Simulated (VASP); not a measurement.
# Ti (P6_3/mmc) in VASP: further runs

Ti is run at these levels: PBEsol; tasks: single point.

Everything below comes from runs of VASP 6.6.1. Logs are shortened: lines on timing, memory, paths and dates and some standing lists are left out, and cuts for length are marked.

**1. The cell of the first run**

The structure is hexagonal, space group P6_3/mmc (No. 194). The conventional cell has a = 3.062 Å, b = 3.062 Å, c = 4.120 Å, α = 90.00°, β = 90.00°, γ = 120.00°. Within 3.6 Å of Ti (site symmetry -6m2) lie 12 Ti at 2.71 to 3.06 Å.

**2. Single point, PBEsol**

INCAR

```
SYSTEM = Ti
  ALGO = Fast
  EDIFF = 1E-6
  ENCUT = 520
  GGA = PS
  ISIF = 2
  ISMEAR = 0
  LASPH = .TRUE.
  LCHARG = .FALSE.
  LREAL = .FALSE.
  LWAVE = .FALSE.
  NBANDS = 19
  NELM = 100
  PREC = Accurate
  SIGMA = 0.15
```

KPOINTS

```
k-points
0
G
  24 24 14
  0 0 0
```

POSCAR

```
Ti
1.0
    3.0618942835      0.0000000000      0.0000000000
   -1.5309471418      2.6516782332      0.0000000000
    0.0000000000      0.0000000000      4.1195742945
Ti
2
Direct
    0.3333333333      0.6666666667      0.2500000000
    0.6666666667      0.3333333333      0.7500000000
```

Potentials or basis: VASP PAW PBE potentials, release 64 (Ti_sv).

Command:

```sh
cat potpaw_PBE.64/Ti_sv/POTCAR > POTCAR
mpirun -np 1 vasp_std > vasp.out
```

OUTCAR:

```text
SYSTEM = Ti
   EDIFF = 1E-6
   ENCUT = 520
   GGA = PS
   ISIF = 2
   ISMEAR = 0
   LASPH = .TRUE.
   LREAL = .FALSE.
   NELM = 100
   PREC = Accurate

 ion  position               nearest neighbor table
   1  0.333  0.667  0.250-   2 2.71   2 2.71   2 2.71   2 2.71   2 2.71   2 2.71
   2  0.667  0.333  0.750-   1 2.71   1 2.71   1 2.71   1 2.71   1 2.71   1 2.71

  LATTYP: Found a hexagonal cell.
 ALAT       =     3.0618942835
 C/A-ratio  =     1.3454332231

  Lattice vectors:

 A1 = (   3.0618942835,   0.0000000000,   0.0000000000)
 A2 = (  -1.5309471418,   2.6516782332,   0.0000000000)
 A3 = (   0.0000000000,   0.0000000000,   4.1195742945)

Analysis of symmetry for initial positions (statically):
=====================================================================
 Subroutine PRICEL returns:
 Original cell was already a primitive cell.

 Routine SETGRP: Setting up the symmetry group for a
 hexagonal supercell.

 Subroutine GETGRP returns: Found 24 space group operations
 (whereof 12 operations were pure point group operations)
 out of a pool of 24 trial point group operations.

The static configuration has the point symmetry D_3d.
 The point group associated with its full space group is D_6h.

Analysis of symmetry for dynamics (positions and initial velocities):
=====================================================================
 Subroutine PRICEL returns:
 Original cell was already a primitive cell.

 Routine SETGRP: Setting up the symmetry group for a
 hexagonal supercell.

 Subroutine GETGRP returns: Found 24 space group operations
 (whereof 12 operations were pure point group operations)
 out of a pool of 24 trial point group operations.

The dynamic configuration has the point symmetry D_3d.
 The point group associated with its full space group is D_6h.

 Subroutine INISYM returns: Found 24 space group operations
 (whereof 12 operations are pure point group operations),
 and found     1 'primitive' translations

----------------------------------------------------------------------------------------

                                     Primitive cell

  volume of cell :      33.4475

  direct lattice vectors                    reciprocal lattice vectors
     3.061894284  0.000000000  0.000000000     0.326595208  0.188559831  0.000000000
    -1.530947142  2.651678233  0.000000000     0.000000000  0.377119662  0.000000000
     0.000000000  0.000000000  4.119574294     0.000000000  0.000000000  0.242743528

  length of vectors
     3.061894284  3.061894284  4.119574294     0.377119662  0.377119662  0.242743528

  position of ions in fractional coordinates (direct lattice)
     0.333333333  0.666666667  0.250000000
     0.666666667  0.333333333  0.750000000

  ion indices of the primitive-cell ions
   primitive index   ion index
                 1           1
                 2           2

----------------------------------------------------------------------------------------

 KPOINTS: k-points

Automatic generation of k-mesh.
 Grid dimensions read from file:
 generate k-points for:   24   24   14

 Generating k-lattice:

  Cartesian coordinates                     Fractional coordinates (reciprocal lattice)
     0.013608134  0.007856660  0.000000000     0.041666667  0.000000000  0.000000000
     0.000000000  0.015713319  0.000000000     0.000000000  0.041666667  0.000000000
     0.000000000  0.000000000  0.017338823     0.000000000  0.000000000  0.071428571

  Length of vectors
     0.015713319  0.015713319  0.017338823

  Shift w.r.t. Gamma in fractional coordinates (k-lattice)
     0.000000000  0.000000000  0.000000000

 Subroutine IBZKPT returns following result:
 ===========================================

 Found    488 irreducible k-points:

 Following reciprocal coordinates:
            Coordinates               Weight
  0.000000  0.000000  0.000000      1.000000
  0.041667  0.000000  0.000000      6.000000
  0.083333  0.000000  0.000000      6.000000
  0.125000  0.000000  0.000000      6.000000
  0.166667  0.000000  0.000000      6.000000
  0.208333  0.000000  0.000000      6.000000
[... 16 lines left out ...]
  0.416667  0.041667  0.000000     12.000000
  0.458333  0.041667  0.000000     12.000000
 [... further k-points ...]
   k-points           NKPTS =    488   k-points in BZ     NKDIM =    488   number of bands    NBANDS=     19
   number of dos      NEDOS =    301   number of ions     NIONS =      2
   total plane-waves  NPLWV =  18432
   dimension x,y,z NGX =    24 NGY =   24 NGZ =   32
   dimension x,y,z NGXF=    48 NGYF=   48 NGZF=   64
   ions per type =               2
   NGX,Y,Z   is equivalent  to a cutoff of  13.03, 13.03, 12.91 a.u.
   NGXF,Y,Z  is equivalent  to a cutoff of  26.06, 26.06, 25.83 a.u.
 SYSTEM =  Ti
   PREC   = accura    normal or accurate (medium, high low for compatibility)
   ISTART =      0    job   : 0-new  1-cont  2-samecut
   ICHARG =      2    charge: 1-file 2-atom 10-const
   ISPIN  =      1    spin polarized calculation?
   LNONCOLLINEAR =      F non collinear calculations
   LSORBIT =      F    spin-orbit coupling
   LASPH  =      T    aspherical Exc in radial PAW
   ENCUT  =  520.0 eV  38.22 Ry    6.18 a.u.   5.69  5.69  7.66*2*pi/ulx,y,z
   NELM   =    100;   NELMIN=  2; NELMDL= -5     # of ELM steps
   EDIFF  = 0.1E-05   stopping-criterion for ELM
   LREAL  =      F    real-space projection
   EDIFFG = 0.1E-04   stopping-criterion for IOM
   NSW    =      0    number of steps for IOM
   IBRION =     -1    ionic relax: 0-MD 1-quasi-New 2-CG
   NFREE  =      0    steps in history (QN), initial steepest desc. (CG)
   ISIF   =      2    stress and relaxation
   ISYM   =      2    0-nonsym 1-usesym 2-fastsym
   POTIM  = 0.5000    time-step for ionic-motion
   TEBEG  =    0.0;   TEEND  =   0.0 temperature during run
   PSTRESS=    0.0 pullay stress
   NELECT =      24.0000    total number of electrons
   NUPDOWN=      -1.0000    fix difference up-down
   EMIN   =  10.00;   EMAX   =-10.00  energy-range for DOS
   EFERMI =   0.00;   METHOD = LEGACY
   ISMEAR =     0;   SIGMA  =   0.15  broadening in eV -4-tet -1-fermi 0-gaus
   EFERMI_NEDOS =   21; number of points for ismear=-14 and -15
   IALGO  =     68    algorithm
   IMIX   =      4    mixing-type and parameters
     AMIX     =   0.40;   BMIX     =  1.00
     AMIX_MAG =   1.60;   BMIX_MAG =  1.00
  volume/ion in A,a.u.               =      16.72       112.86
  Fermi-wavevector in a.u.,A,eV,Ry     =   1.465629  2.769638 29.226255  2.148069
  Thomas-Fermi vector in A             =   2.581463
   LORBIT       =      0    0 simple, 1 ext, 2 COOP (PROOUT), +10 PAW based schemes
   GGA     = PS    functional components
   LHFCALC =     F    Hartree Fock is set to
   AEXX    =    0.0000 exact exchange contribution
   IVDW    =     0    specifies the selected vdW correction
   LEPSILON=     F    determine dielectric tensor
   LRPA    =     F    only Hartree local field effects (RPA)
 non-spin polarized calculation
 RMM-DIIS sequential band-by-band and
 Gauss-broadening in eV      SIGMA  =   0.15
  energy-cutoff  :      520.00
  volume of cell :       33.45
 maximum number of plane-waves:       920
 NGX is ok and might be reduce to    24

 number of electron      23.9999995 magnetization

 Free energy of the ion-electron system (eV)
  ---------------------------------------------------
  ext. energy  EPLUGINS =         0.00000000
  ---------------------------------------------------
  free energy    TOTEN  =       -16.50780690 eV

  energy without entropy =      -16.48260275  energy(sigma->0) =      -16.49520483

 E-fermi :   8.5297     XC(G=0): -11.8021

 val. band max:        8.5261657734   @ k =   0.3333   0.2917   0.4286
 cond. band min:       8.5304269202   @ k =   0.3750   0.1250   0.0000
 fundamental gap:      0.0042611468
 Fermi energy:         8.5297195298

 k-point     1 :       0.0000    0.0000    0.0000
  band No.  band energies     occupation
      1     -48.0099      2.00000
      2     -47.7394      2.00000
      3     -24.8366      2.00000
      4     -24.1459      2.00000
      5     -24.1459      2.00000
      6     -23.9042      2.00000
[... 11 lines left out ...]
     18      11.3206      0.00000
     19      11.9054      0.00000

 k-point     2 :       0.0417    0.0000    0.0000
  band No.  band energies     occupation
      1     -48.0081      2.00000
      2     -47.7397      2.00000
      3     -24.8321      2.00000
      4     -24.1511      2.00000
      5     -24.1487      2.00000
      6     -23.9103      2.00000
[... 11 lines left out ...]
     18      10.9737      0.00000
     19      11.9288      0.00000

 k-point     3 :       0.0833    0.0000    0.0000
  band No.  band energies     occupation
      1     -48.0029      2.00000
      2     -47.7406      2.00000
      3     -24.8187      2.00000
      4     -24.1664      2.00000
      5     -24.1568      2.00000
      6     -23.9282      2.00000
[... 11 lines left out ...]
     18      10.7160      0.00000
     19      11.9904      0.00000

 k-point     4 :       0.1250    0.0000    0.0000
  band No.  band energies     occupation
      1     -47.9944      2.00000
      2     -47.7421      2.00000
      3     -24.7967      2.00000
      4     -24.1909      2.00000
      5     -24.1694      2.00000
      6     -23.9562      2.00000
[... 11 lines left out ...]
     18      10.8759      0.00000
     19      12.0817      0.00000

 k-point     5 :       0.1667    0.0000    0.0000
  band No.  band energies     occupation
      1     -47.9830      2.00000
      2     -47.7444      2.00000
      3     -24.7669      2.00000
      4     -24.2232      2.00000
      5     -24.1853      2.00000
      6     -23.9920      2.00000
[... 11 lines left out ...]
     18      11.0478      0.00000
     19      12.1886      0.00000
[... 334 lines left out ...]
      2     -47.7676      2.00000
      3     -24.5642      2.00000
      4     -24.4028      2.00000
      5     -24.2689      2.00000
      6     -24.1679      2.00000
[... 11 lines left out ...]
     18      11.9209      0.00000
     19      12.6208      0.00000

 k-point    22 :       0.3750    0.0417    0.0000
  band No.  band energies     occupation
      1     -47.8948      2.00000
      2     -47.7750      2.00000
      3     -24.5175      2.00000
      4     -24.4340      2.00000
      5     -24.2797      2.00000
      6     -24.1964      2.00000
[... 11 lines left out ...]
     18      12.1924      0.00000
     19      12.6759      0.00000

 k-point    23 :       0.4167    0.0417    0.0000
  band No.  band energies     occupation
      1     -47.8824      2.00000
      2     -47.7818      2.00000
      3     -24.4785      2.00000
      4     -24.4562      2.00000
      5     -24.2866      2.00000
      6     -24.2168      2.00000
[... 11 lines left out ...]
     18      12.5198      0.00000
     19      12.7129      0.00000

 k-point    24 :       0.4583    0.0417    0.0000
  band No.  band energies     occupation
      1     -47.8751      2.00000
      2     -47.7861      2.00000
      3     -24.4677      2.00000
      4     -24.4552      2.00000
      5     -24.2899      2.00000
      6     -24.2276      2.00000
[... 11 lines left out ...]
     18      12.7569      0.00000
     19      12.8467      0.00000

 [... further k-points ...]
[... 5 lines left out ...]
  --------------------------------------------------------------------------------------
  -------------------------------------------------------------------------------------
  Total       -0.8666329     -0.8666329      2.1030536      0.0000000      0.0000000      0.0000000
  in kB      -41.5128335    -41.5128335    100.7389828      0.0000000      0.0000000      0.0000000
  external PRESSURE =       5.9044386 kB  Pullay stress =       0.0000000 kB

 VOLUME and BASIS-vectors are now :
 -----------------------------------------------------------------------------
  energy-cutoff  :      520.00
  volume of cell :       33.45
      direct lattice vectors                 reciprocal lattice vectors
     3.061894284  0.000000000  0.000000000     0.326595208  0.188559831  0.000000000
    -1.530947142  2.651678233  0.000000000     0.000000000  0.377119662  0.000000000
     0.000000000  0.000000000  4.119574294     0.000000000  0.000000000  0.242743528

 POSITION                                       TOTAL-FORCE (eV/Angst)
 -----------------------------------------------------------------------------------
     -0.00000      1.76779      1.02989        -0.000000      0.000000      0.000000
      1.53095      0.88389      3.08968         0.000000     -0.000000      0.000000
 -----------------------------------------------------------------------------------
    total drift:                               -0.000000      0.000000     -0.000000

  FREE ENERGIE OF THE ION-ELECTRON SYSTEM (eV)
  ---------------------------------------------------
  free  energy   TOTEN  =       -16.5078068995 eV

  energy  without entropy=      -16.4826027533  energy(sigma->0) =      -16.49520483
```

Run time: 8.6 min. Hardware: 1 thread of Intel Xeon Platinum 8375C at 2.90GHz (Ice Lake), shared host; peak memory 0.35 GiB.

Results:

| Property | Result |
| --- | --- |
| Free energy | -16.5078 eV |
| Pressure | 0.6 GPa |
| Band gap on the k mesh | zero (bands 12 and 13 overlap by 0.95 eV) |

Levels at points of the mesh, in eV from the Fermi level:
```csv
k point,band 9,band 10,band 11,band 12,band 13,band 14,band 15,band 16
"(0.00, 0.00, 0.00)",-6.18,-2.73,0.60,0.60,0.97,0.97,1.45,1.45
"(0.50, 0.00, 0.00)",-2.50,-2.37,-1.56,-1.04,-0.17,1.42,2.03,2.95
"(0.00, 0.00, 0.50)",-3.87,-3.87,0.17,0.17,0.17,0.17,0.90,0.90
"(0.50, 0.00, 0.50)",-2.49,-2.49,-0.43,-0.43,1.39,1.39,1.52,1.52
```

Caveat: the stress differs along the axes, from -4 to 10 GPa; the PAW data sets were made with another functional, which shifts forces and pressure a little.

(Part 1 of 2 ends here.)
